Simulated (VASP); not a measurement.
# NaV3 (Pm-3m) in VASP: single point with PBEsol

Aim: the single point of NaV3 with PBEsol.

Program: VASP 6.6.1. These are calculated values, not measurements. Logs are shortened: lines on timing, memory, paths and dates and some standing lists are left out, and cuts for length are marked.

### 1 The cell of the first run

The structure is cubic, space group Pm-3m (No. 221). The conventional cell has a = 4.891 Å, b = 4.891 Å, c = 4.891 Å, α = 90.00°, β = 90.00°, γ = 90.00°. Within 4.5 Å of Na (site symmetry m-3m) lie 12 V at 3.46 Å. Within 4.5 Å of V (site symmetry 4/mmm) lie 4 Na at 3.46 Å and 8 V at 3.46 Å.

### 2 Single point, PBEsol

Contents of INCAR:

```
SYSTEM = NaV3
  PREC = Accurate
  ENCUT = 500
  EDIFF = 1E-6
  ISMEAR = -1
  SIGMA = 0.1
  LREAL = .False.
  LASPH = .True.
  NELM = 120
  ALGO = Normal
  ISIF = 2
  LWAVE = .False.
  LCHARG = .True.
  GGA = PS
  LELF = .True.
  LVHAR = .True.
  NBANDS = 31
  GGA_COMPAT = .False.
```

Contents of KPOINTS:

```
regular mesh
0
Gamma
  7 7 7
  0 0 0
```

Contents of POSCAR:

```
NaV3
1.0
    4.8911420000      0.0000000000      0.0000000000
    0.0000000000      4.8911420000      0.0000000000
    0.0000000000      0.0000000000      4.8911420000
Na V
1 3
Direct
    0.0000000000      0.0000000000      0.0000000000
    0.5000000000      0.0000000000      0.5000000000
    0.0000000000      0.5000000000      0.5000000000
    0.5000000000      0.5000000000      0.0000000000
```

Potentials or basis: VASP PAW PBE potentials, release 64 (Na_pv, V_sv).

Started as:

```sh
> cat potpaw_PBE.64/Na_pv/POTCAR potpaw_PBE.64/V_sv/POTCAR > POTCAR
> mpirun -np 1 vasp_std > vasp.out
```

OUTCAR:

```text
SYSTEM = NaV3
   PREC = Accurate
   ENCUT = 500
   EDIFF = 1E-6
   ISMEAR = -1
   LREAL = .False.
   LASPH = .True.
   NELM = 120
   ISIF = 2
   GGA = PS

 ion  position               nearest neighbor table
   1  0.000  0.000  0.000-
   2  0.500  0.000  0.500-
   3  0.000  0.500  0.500-
   4  0.500  0.500  0.000-

  LATTYP: Found a simple cubic cell.
 ALAT       =     4.8911420000

  Lattice vectors:

 A1 = (   4.8911420000,   0.0000000000,   0.0000000000)
 A2 = (   0.0000000000,   4.8911420000,   0.0000000000)
 A3 = (   0.0000000000,   0.0000000000,   4.8911420000)

Analysis of symmetry for initial positions (statically):
=====================================================================
 Subroutine PRICEL returns:
 Original cell was already a primitive cell.

 Routine SETGRP: Setting up the symmetry group for a
 simple cubic supercell.

 Subroutine GETGRP returns: Found 48 space group operations
 (whereof 48 operations were pure point group operations)
 out of a pool of 48 trial point group operations.

The static configuration has the point symmetry O_h .

Analysis of symmetry for dynamics (positions and initial velocities):
=====================================================================
 Subroutine PRICEL returns:
 Original cell was already a primitive cell.

 Routine SETGRP: Setting up the symmetry group for a
 simple cubic supercell.

 Subroutine GETGRP returns: Found 48 space group operations
 (whereof 48 operations were pure point group operations)
 out of a pool of 48 trial point group operations.

The dynamic configuration has the point symmetry O_h .

 Subroutine INISYM returns: Found 48 space group operations
 (whereof 48 operations are pure point group operations),
 and found     1 'primitive' translations

----------------------------------------------------------------------------------------

                                     Primitive cell

  volume of cell :     117.0121

  direct lattice vectors                    reciprocal lattice vectors
     4.891142000  0.000000000  0.000000000     0.204451230  0.000000000  0.000000000
     0.000000000  4.891142000  0.000000000     0.000000000  0.204451230  0.000000000
[... 78 lines left out ...]
   ISPIN  =      1    spin polarized calculation?
   LNONCOLLINEAR =      F non collinear calculations
   LSORBIT =      F    spin-orbit coupling
   LASPH  =      T    aspherical Exc in radial PAW
   ENCUT  =  500.0 eV  36.75 Ry    6.06 a.u.   8.92  8.92  8.92*2*pi/ulx,y,z
   NELM   =    120;   NELMIN=  2; NELMDL= -5     # of ELM steps
   EDIFF  = 0.1E-05   stopping-criterion for ELM
   LREAL  =      F    real-space projection
   EDIFFG = 0.1E-04   stopping-criterion for IOM
   NSW    =      0    number of steps for IOM
   IBRION =     -1    ionic relax: 0-MD 1-quasi-New 2-CG
   NFREE  =      0    steps in history (QN), initial steepest desc. (CG)
   ISIF   =      2    stress and relaxation
   ISYM   =      2    0-nonsym 1-usesym 2-fastsym
   POTIM  = 0.5000    time-step for ionic-motion
   TEBEG  =    0.0;   TEEND  =   0.0 temperature during run
   PSTRESS=    0.0 pullay stress
   NELECT =      46.0000    total number of electrons
   NUPDOWN=      -1.0000    fix difference up-down
   EMIN   =  10.00;   EMAX   =-10.00  energy-range for DOS
   EFERMI =   0.00;   METHOD = LEGACY
   ISMEAR =    -1;   SIGMA  =   0.10  broadening in eV -4-tet -1-fermi 0-gaus
   EFERMI_NEDOS =   21; number of points for ismear=-14 and -15
   IALGO  =     38    algorithm
   IMIX   =      4    mixing-type and parameters
     AMIX     =   0.40;   BMIX     =  1.00
     AMIX_MAG =   1.60;   BMIX_MAG =  1.00
  volume/ion in A,a.u.               =      29.25       197.41
  Fermi-wavevector in a.u.,A,eV,Ry     =   1.199271  2.266293 19.568577  1.438250
  Thomas-Fermi vector in A             =   2.335138
   LORBIT       =      0    0 simple, 1 ext, 2 COOP (PROOUT), +10 PAW based schemes
   GGA     = PS    functional components
   LHFCALC =     F    Hartree Fock is set to
   AEXX    =    0.0000 exact exchange contribution
   IVDW    =     0    specifies the selected vdW correction
   LEPSILON=     F    determine dielectric tensor
   LRPA    =     F    only Hartree local field effects (RPA)
 non-spin polarized calculation
  energy-cutoff  :      500.00
  volume of cell :      117.01
 maximum number of plane-waves:      2986
 NGX is ok and might be reduce to    36

 number of electron      45.9999938 magnetization

 Free energy of the ion-electron system (eV)
  ---------------------------------------------------
  ext. energy  EPLUGINS =         0.00000000
  ---------------------------------------------------
  free energy    TOTEN  =       -20.00919042 eV

  energy without entropy =      -19.52668084  energy(sigma->0) =      -19.76793563

 E-fermi :   2.1473     XC(G=0):  -8.7965

 val. band max:        2.1303965082   @ k =   0.2857   0.2857   0.2857
 cond. band min:       2.1523613520   @ k =   0.4286   0.4286   0.4286
 fundamental gap:      0.0219648438
 Fermi energy:         2.1473382137

 k-point     1 :       0.0000    0.0000    0.0000
  band No.  band energies     occupation
      1     -62.2123      2.00000
      2     -62.2065      2.00000
      3     -62.2065      2.00000
      4     -36.1499      2.00000
      5     -36.1499      2.00000
      6     -36.1499      2.00000
[... 669 lines left out ...]
     30       2.8530      0.00172
     31       2.9917      0.00043

------------------------ aborting loop because EDIFF is reached ----------------------------------------

  FORCE on cell =-STRESS in cart. coord.  units (eV):
  Direction    XX          YY          ZZ          XY          YZ          ZX
  --------------------------------------------------------------------------------------
  -------------------------------------------------------------------------------------
  Total      -13.1834999    -13.1834999    -13.1834999     -0.0000000      0.0000000      0.0000000
  in kB     -180.5138333   -180.5138333   -180.5138333     -0.0000000      0.0000000      0.0000000
  external PRESSURE =    -180.5138333 kB  Pullay stress =       0.0000000 kB

 VOLUME and BASIS-vectors are now :
 -----------------------------------------------------------------------------
  energy-cutoff  :      500.00
  volume of cell :      117.01
      direct lattice vectors                 reciprocal lattice vectors
     4.891142000  0.000000000  0.000000000     0.204451230  0.000000000  0.000000000
     0.000000000  4.891142000  0.000000000     0.000000000  0.204451230  0.000000000
     0.000000000  0.000000000  4.891142000     0.000000000  0.000000000  0.204451230

 POSITION                                       TOTAL-FORCE (eV/Angst)
 -----------------------------------------------------------------------------------
      0.00000      0.00000      0.00000         0.000000      0.000000      0.000000
      2.44557      0.00000      2.44557         0.000000      0.000000      0.000000
      0.00000      2.44557      2.44557         0.000000      0.000000      0.000000
      2.44557      2.44557      0.00000         0.000000      0.000000      0.000000
 -----------------------------------------------------------------------------------
    total drift:                                0.000000      0.000000      0.000000

  FREE ENERGIE OF THE ION-ELECTRON SYSTEM (eV)
  ---------------------------------------------------
  free  energy   TOTEN  =       -20.0091904233 eV

  energy  without entropy=      -19.5266808412  energy(sigma->0) =      -19.76793563
```

Wall time 49 s (1 thread of Intel Xeon (Emerald Rapids), shared host); peak memory 0.23 GiB.

Results:

```yaml
Free_energy: -20.0092 eV
Pressure: -18.1 GPa
Band_gap_on_the_k_mesh: zero (bands 23 and 24 overlap by 0.52 eV)
```

Caveat: the cell stands under tension; the PAW data sets were made with another functional, which shifts forces and pressure a little.

The gap in the log of VASP goes by the Fermi energy; the results here count the filled bands.